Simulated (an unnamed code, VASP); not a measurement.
**I in VASP and in the unnamed code**

File INCAR:

```
PREC = Accurate
ENCUT = 600
EDIFF = 1E-6
ISMEAR = -1
SIGMA = 0.05
LREAL = F
LASPH = T
NELM = 60
ALGO = Normal
ISIF = 3
LWAVE = F
LCHARG = F
IBRION = 2
NSW = 60
EDIFFG = -0.01
```

The input KPOINTS:

```
Automatic mesh
0
Gamma
  7 7 3
```

The input POSCAR:

```
I
1.0
    3.6350350000     -2.3950200000      0.0000000000
    3.6350350000      2.3950200000      0.0000000000
    0.0000000000      0.0000000000      9.7934400000
I
4
Direct
    0.6493000000      0.3507000000      0.3844000000
    0.1493000000      0.8507000000      0.1156000000
    0.3507000000      0.6493000000      0.6156000000
    0.8507000000      0.1493000000      0.8844000000
```

Contents of input.yaml:

```yaml
crystal:
  lattice:
    - [3.635035, -2.39502, 0.0]
    - [3.635035, 2.39502, 0.0]
    - [0.0, 0.0, 9.79344]
  atoms:
    - { symbol: I, position: [0.6493, 0.3507, 0.3844] }
    - { symbol: I, position: [0.1493, 0.8507, 0.1156] }
    - { symbol: I, position: [0.3507, 0.6493, 0.6156] }
    - { symbol: I, position: [0.8507, 0.1493, 0.8844] }
hamiltonian:
  xc: lda
  pseudopotentials: { kind: paw }
kpoints:
  mp_grid: { grid: [7, 7, 3] }
scf:
  occupations: { method: fermi_dirac, width: 0.05 }
output:
  forces: true
  stress: true
  write_density: true
  write_potential: true
  elf: true
  volumetric_format: npy
relax:
  f_tol: 0.01
  max_steps: 40
  cell: { stress_tol: 0.05 }
```

Alike in both runs: task relaxation of cell and atoms; functional LDA; k mesh 7 × 7 × 3; occupations fermi-dirac, width 0.05 eV; no spin polarisation.

```csv
,VASP,unnamed code
version,VASP 6.6.1,unnamed code
potentials or method,"VASP PAW LDA potentials, release 64 (I)",unnamed-code PAW
plane-wave cutoff (eV),600,420
valence electrons in the cell,28,68
```

```tsv
	VASP	unnamed code	unnamed code less VASP
gap on the k mesh at the Fermi level, each at its own relaxed structure (eV)	0.70	0.71	+0.009
relaxed volume (Å³/atom)	36.80	36.80	0.000
relaxed length of the cell vector where the two differ most in proportion (Å)	9.523	9.510	-0.0131
```

LDA's correlation is that of Perdew and Zunger in VASP and of Perdew and Wang (1992) in the unnamed code. VASP's potentials hold 28 valence electrons a cell and the unnamed code's 68, so a difference there can come from the potentials and not from the codes.

Neither program's run includes spin-orbit coupling. Noted on the unnamed code's run: odd divisions of the mesh miss points on the zone boundary, where band edges often lie, so the gap on the mesh can be too wide; the plane-wave basis is chosen anew once the cell has moved, so the energies of steps on either side of that aren't comparable.

Cost of the runs:

- unnamed code: 47 s of wall time on 2 threads of an Intel Xeon Platinum 8488C (Sapphire Rapids), started by `dft run input.yaml --threads 2 --pin off --max-ram 5632MiB --backend cpu --events-out ev --progress --plain --runs-dir out`.

Each time is that of a single run on a shared host, so it is rough. The unnamed code's time covers its whole relaxation, of 9 steps. The unnamed code was a development build. These times show the scale of the cost.
